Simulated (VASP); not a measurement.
# TiO (P-6m2) in VASP: further runs

The runs below take TiO through single point, with PBEsol.

Program: VASP 6.6.1. These are calculated values, not measurements. Logs are shortened: lines on timing, memory, paths and dates and some standing lists are left out, and cuts for length are marked.

## Step 1: The cell of the first run

Symmetry: P-6m2, No. 187, hexagonal system. Conventional cell: a = 2.882 Å, b = 2.882 Å, c = 2.682 Å, α = 90.00°, β = 90.00°, γ = 120.00°. Within 2.8 Å of Ti (site symmetry -6m2) lie 6 O at 2.14 Å and 2 Ti at 2.68 Å. O (site symmetry -6m2) has 6 Ti at 2.14 Å and 2 O at 2.68 Å within 2.8 Å.

## Step 2: Single point, PBEsol

File INCAR:

```
  PREC = Accurate
  ENCUT = 520
  EDIFF = 1E-6
  ISMEAR = 0
  SIGMA = 0.15
  LREAL = F
  LASPH = T
  NELM = 60
  ALGO = Normal
  ISIF = 2
  LWAVE = F
  LCHARG = F
  GGA = PS
  NBANDS = 16
```

File KPOINTS:

```
regular mesh
0
Gamma
  18 18 16
```

File POSCAR:

```
TiO
1.0
    2.8816000000      0.0000000000      0.0000000000
   -1.4408000000      2.4955388035      0.0000000000
    0.0000000000      0.0000000000      2.6820000000
Ti O
1 1
Direct
    0.6666666667      0.3333333333      0.0000000000
    0.0000000000      0.0000000000      0.5000000000
```

Potentials or basis: VASP PAW PBE potentials, release 64 (Ti_sv, O).

Run with:

```sh
$ cat potpaw_PBE.64/Ti_sv/POTCAR potpaw_PBE.64/O/POTCAR > POTCAR
$ mpirun -np 1 vasp_std > vasp.out
```

OUTCAR:

```text
PREC = Accurate
   ENCUT = 520
   EDIFF = 1E-6
   ISMEAR = 0
   LREAL = F
   LASPH = T
   NELM = 60
   ISIF = 2
   GGA = PS

 ion  position               nearest neighbor table
   1  0.667  0.333  0.000-   2 2.14   2 2.14   2 2.14   2 2.14   2 2.14   2 2.14
   2  0.000  0.000  0.500-   1 2.14   1 2.14   1 2.14   1 2.14   1 2.14   1 2.14

  LATTYP: Found a hexagonal cell.
 ALAT       =     2.8816000000
 C/A-ratio  =     0.9307329262

  Lattice vectors:

 A1 = (   2.8816000000,   0.0000000000,   0.0000000000)
 A2 = (  -1.4408000000,   2.4955388035,   0.0000000000)
 A3 = (   0.0000000000,   0.0000000000,   2.6820000000)

Analysis of symmetry for initial positions (statically):
=====================================================================
 Subroutine PRICEL returns:
 Original cell was already a primitive cell.

 Routine SETGRP: Setting up the symmetry group for a
 hexagonal supercell.

 Subroutine GETGRP returns: Found 12 space group operations
 (whereof 12 operations were pure point group operations)
 out of a pool of 24 trial point group operations.

The static configuration has the point symmetry D_3h.

Analysis of symmetry for dynamics (positions and initial velocities):
=====================================================================
 Subroutine PRICEL returns:
 Original cell was already a primitive cell.

 Routine SETGRP: Setting up the symmetry group for a
 hexagonal supercell.

 Subroutine GETGRP returns: Found 12 space group operations
 (whereof 12 operations were pure point group operations)
 out of a pool of 24 trial point group operations.

The dynamic configuration has the point symmetry D_3h.

 Subroutine INISYM returns: Found 12 space group operations
 (whereof 12 operations are pure point group operations),
 and found     1 'primitive' translations

----------------------------------------------------------------------------------------

                                     Primitive cell

  volume of cell :      19.2866

  direct lattice vectors                    reciprocal lattice vectors
     2.881600000  0.000000000  0.000000000     0.347029428  0.200357534  0.000000000
    -1.440800000  2.495538804  0.000000000     0.000000000  0.400715067  0.000000000
     0.000000000  0.000000000  2.682000000     0.000000000  0.000000000  0.372856078

  length of vectors
     2.881600000  2.881600000  2.682000000     0.400715067  0.400715067  0.372856078

  position of ions in fractional coordinates (direct lattice)
     0.666666667  0.333333333  0.000000000
     0.000000000  0.000000000  0.500000000

  ion indices of the primitive-cell ions
   primitive index   ion index
                 1           1
                 2           2

----------------------------------------------------------------------------------------

 KPOINTS: regular mesh

Automatic generation of k-mesh.
 Grid dimensions read from file:
 generate k-points for:   18   18   16

 Generating k-lattice:

  Cartesian coordinates                     Fractional coordinates (reciprocal lattice)
     0.019279413  0.011130974  0.000000000     0.055555556 -0.000000000  0.000000000
     0.000000000  0.022261948  0.000000000     0.000000000  0.055555556  0.000000000
     0.000000000  0.000000000  0.023303505     0.000000000  0.000000000  0.062500000

  Length of vectors
     0.022261948  0.022261948  0.023303505

  Shift w.r.t. Gamma in fractional coordinates (k-lattice)
     0.000000000  0.000000000  0.000000000

 Subroutine IBZKPT returns following result:
 ===========================================

 Found    333 irreducible k-points:

 Following reciprocal coordinates:
            Coordinates               Weight
  0.000000  0.000000  0.000000      1.000000
  0.055556 -0.000000  0.000000      6.000000
  0.111111 -0.000000  0.000000      6.000000
  0.166667  0.000000  0.000000      6.000000
  0.222222 -0.000000  0.000000      6.000000
  0.277778 -0.000000  0.000000      6.000000
[... 16 lines left out ...]
  0.333333  0.111111  0.000000     12.000000
  0.388889  0.111111  0.000000     12.000000
 [... further k-points ...]
   k-points           NKPTS =    333   k-points in BZ     NKDIM =    333   number of bands    NBANDS=     16
   number of dos      NEDOS =    301   number of ions     NIONS =      2
   total plane-waves  NPLWV =  11520
   dimension x,y,z NGX =    24 NGY =   24 NGZ =   20
   dimension x,y,z NGXF=    48 NGYF=   48 NGZF=   40
   ions per type =               1   1
   NGX,Y,Z   is equivalent  to a cutoff of  13.85, 13.85, 12.40 a.u.
   NGXF,Y,Z  is equivalent  to a cutoff of  27.69, 27.69, 24.79 a.u.
 SYSTEM =  unknown system
   PREC   = accura    normal or accurate (medium, high low for compatibility)
   ISTART =      0    job   : 0-new  1-cont  2-samecut
   ICHARG =      2    charge: 1-file 2-atom 10-const
   ISPIN  =      1    spin polarized calculation?
   LNONCOLLINEAR =      F non collinear calculations
   LSORBIT =      F    spin-orbit coupling
   LASPH  =      T    aspherical Exc in radial PAW
   ENCUT  =  520.0 eV  38.22 Ry    6.18 a.u.   5.36  5.36  4.99*2*pi/ulx,y,z
   NELM   =     60;   NELMIN=  2; NELMDL= -5     # of ELM steps
   EDIFF  = 0.1E-05   stopping-criterion for ELM
   LREAL  =      F    real-space projection
   EDIFFG = 0.1E-04   stopping-criterion for IOM
   NSW    =      0    number of steps for IOM
   IBRION =     -1    ionic relax: 0-MD 1-quasi-New 2-CG
   NFREE  =      0    steps in history (QN), initial steepest desc. (CG)
   ISIF   =      2    stress and relaxation
   ISYM   =      2    0-nonsym 1-usesym 2-fastsym
   POTIM  = 0.5000    time-step for ionic-motion
   TEBEG  =    0.0;   TEEND  =   0.0 temperature during run
   PSTRESS=    0.0 pullay stress
   NELECT =      18.0000    total number of electrons
   NUPDOWN=      -1.0000    fix difference up-down
   EMIN   =  10.00;   EMAX   =-10.00  energy-range for DOS
   EFERMI =   0.00;   METHOD = LEGACY
   ISMEAR =     0;   SIGMA  =   0.15  broadening in eV -4-tet -1-fermi 0-gaus
   EFERMI_NEDOS =   21; number of points for ismear=-14 and -15
   IALGO  =     38    algorithm
   IMIX   =      4    mixing-type and parameters
     AMIX     =   0.40;   BMIX     =  1.00
     AMIX_MAG =   1.60;   BMIX_MAG =  1.00
  volume/ion in A,a.u.               =       9.64        65.08
  Fermi-wavevector in a.u.,A,eV,Ry     =   1.599853  3.023284 34.824513  2.559529
  Thomas-Fermi vector in A             =   2.697081
   LORBIT       =      0    0 simple, 1 ext, 2 COOP (PROOUT), +10 PAW based schemes
   GGA     = PS    functional components
   LHFCALC =     F    Hartree Fock is set to
   AEXX    =    0.0000 exact exchange contribution
   IVDW    =     0    specifies the selected vdW correction
   LEPSILON=     F    determine dielectric tensor
   LRPA    =     F    only Hartree local field effects (RPA)
 non-spin polarized calculation
 Gauss-broadening in eV      SIGMA  =   0.15
  energy-cutoff  :      520.00
  volume of cell :       19.29
 maximum number of plane-waves:       538
 NGX is ok and might be reduce to    24
   NGX = 11   NGY = 11   NGZ =  9

 number of electron      17.9999995 magnetization

 Free energy of the ion-electron system (eV)
  ---------------------------------------------------
  ext. energy  EPLUGINS =         0.00000000
  ---------------------------------------------------
  free energy    TOTEN  =       -18.67993505 eV

  energy without entropy =      -18.67882600  energy(sigma->0) =      -18.67938052

 E-fermi :  11.3565     XC(G=0): -13.1024

 val. band max:       11.2534194842   @ k =   0.0556  -0.0000   0.5000
 cond. band min:      11.3804972747   @ k =   0.0000   0.0000   0.4375
 fundamental gap:      0.1270777904
 Fermi energy:        11.3564933359

 k-point     1 :       0.0000    0.0000    0.0000
  band No.  band energies     occupation
      1     -46.1653      2.00000
      2     -22.3041      2.00000
      3     -22.1596      2.00000
      4     -22.1596      2.00000
      5     -10.6353      2.00000
      6       5.1288      2.00000
[... 8 lines left out ...]
     15      25.7540      0.00000
     16      27.5329      0.00000

 k-point     2 :       0.0556   -0.0000    0.0000
  band No.  band energies     occupation
      1     -46.1621      2.00000
      2     -22.3013      2.00000
      3     -22.1844      2.00000
      4     -22.1644      2.00000
      5     -10.5988      2.00000
      6       4.9932      2.00000
[... 8 lines left out ...]
     15      25.5884      0.00000
     16      27.6162      0.00000

 k-point     3 :       0.1111   -0.0000    0.0000
  band No.  band energies     occupation
      1     -46.1528      2.00000
      2     -22.2934      2.00000
      3     -22.2548      2.00000
      4     -22.1779      2.00000
      5     -10.4937      2.00000
      6       4.6352      2.00000
[... 8 lines left out ...]
     15      25.2306      0.00000
     16      27.7687      0.00000

 k-point     4 :       0.1667    0.0000    0.0000
  band No.  band energies     occupation
      1     -46.1385      2.00000
      2     -22.3611      2.00000
      3     -22.2811      2.00000
      4     -22.1986      2.00000
      5     -10.3332      2.00000
      6       4.1570      2.00000
[... 8 lines left out ...]
     15      24.8465      0.00000
     16      27.7277      0.00000
[... 324 lines left out ...]
 k-point    22 :       0.2778    0.1111    0.0000
  band No.  band energies     occupation
      1     -46.0797      2.00000
      2     -22.7406      2.00000
      3     -22.3199      2.00000
      4     -22.2310      2.00000
      5      -9.6786      2.00000
      6       2.8287      2.00000
[... 8 lines left out ...]
     15      23.7541      0.00000
     16      26.4189      0.00000

 k-point    23 :       0.3333    0.1111    0.0000
  band No.  band energies     occupation
      1     -46.0660      2.00000
      2     -22.8249      2.00000
      3     -22.3471      2.00000
      4     -22.2195      2.00000
      5      -9.5277      2.00000
      6       2.5868      2.00000
[... 8 lines left out ...]
     15      23.2272      0.00000
     16      26.1925      0.00000

 k-point    24 :       0.3889    0.1111    0.0000
  band No.  band energies     occupation
      1     -46.0571      2.00000
      2     -22.8793      2.00000
      3     -22.3647      2.00000
      4     -22.2119      2.00000
      5      -9.4290      2.00000
      6       2.4385      2.00000
[... 8 lines left out ...]
     15      22.7012      0.00000
     16      26.1053      0.00000

 [... further k-points ...]

------------------------ aborting loop because EDIFF is reached ----------------------------------------

  FORCE on cell =-STRESS in cart. coord.  units (eV):
  Direction    XX          YY          ZZ          XY          YZ          ZX
  --------------------------------------------------------------------------------------
  -------------------------------------------------------------------------------------
  Total       -1.5946179     -1.5946179      2.0339451     -0.0000000     -0.0000000      0.0000000
  in kB     -132.4678331   -132.4678331    168.9635434     -0.0000000     -0.0000000      0.0000000
  external PRESSURE =     -31.9907076 kB  Pullay stress =       0.0000000 kB

 VOLUME and BASIS-vectors are now :
 -----------------------------------------------------------------------------
  energy-cutoff  :      520.00
  volume of cell :       19.29
      direct lattice vectors                 reciprocal lattice vectors
     2.881600000  0.000000000  0.000000000     0.347029428  0.200357534  0.000000000
    -1.440800000  2.495538804  0.000000000     0.000000000  0.400715067  0.000000000
     0.000000000  0.000000000  2.682000000     0.000000000  0.000000000  0.372856078

 POSITION                                       TOTAL-FORCE (eV/Angst)
 -----------------------------------------------------------------------------------
      1.44080      0.83185      0.00000        -0.000000      0.000000      0.000000
      0.00000      0.00000      1.34100         0.000000     -0.000000      0.000000
 -----------------------------------------------------------------------------------
    total drift:                               -0.000000      0.000000      0.000000

  FREE ENERGIE OF THE ION-ELECTRON SYSTEM (eV)
  ---------------------------------------------------
  free  energy   TOTEN  =       -18.6799350485 eV

  energy  without entropy=      -18.6788259999  energy(sigma->0) =      -18.67938052
```

It took 3.2 min on 1 thread of AMD EPYC 7R13, shared host; peak memory 0.19 GiB.

What came out:

- Free energy: -18.6799 eV
- Pressure: -3.2 GPa
- Band gap on the k mesh: zero (band 9 reaches 11.50 eV, above the bottom of band 10 at 11.38 eV)

Levels at points of the mesh, in eV from the Fermi level:
| k point | band 5 | band 6 | band 7 | band 8 | band 9 | band 10 | band 11 | band 12 | band 13 | band 14 |
| --- | --- | --- | --- | --- | --- | --- | --- | --- | --- | --- |
| (0.00, 0.00, 0.00) | -21.99 | -6.23 | -6.23 | -5.10 | -2.91 | 1.11 | 1.92 | 1.92 | 2.18 | 2.18 |
| (0.50, 0.00, 0.00) | -20.79 | -9.12 | -6.10 | -5.80 | -2.51 | 1.56 | 1.78 | 2.71 | 2.95 | 6.43 |
| (0.00, 0.00, 0.50) | -20.53 | -9.51 | -5.78 | -5.78 | 0.03 | 0.03 | 1.53 | 1.57 | 1.57 | 6.52 |
| (0.50, 0.00, 0.50) | -20.79 | -8.31 | -7.89 | -7.06 | -0.47 | 1.67 | 2.71 | 3.27 | 3.45 | 8.61 |

Caveat: the PAW data sets were made with another functional, which shifts forces and pressure a little; semilocal functionals often make such compounds metallic where correlation or magnetic order opens a gap, which also shifts bond lengths.

(Part 1 of 2 ends here.)
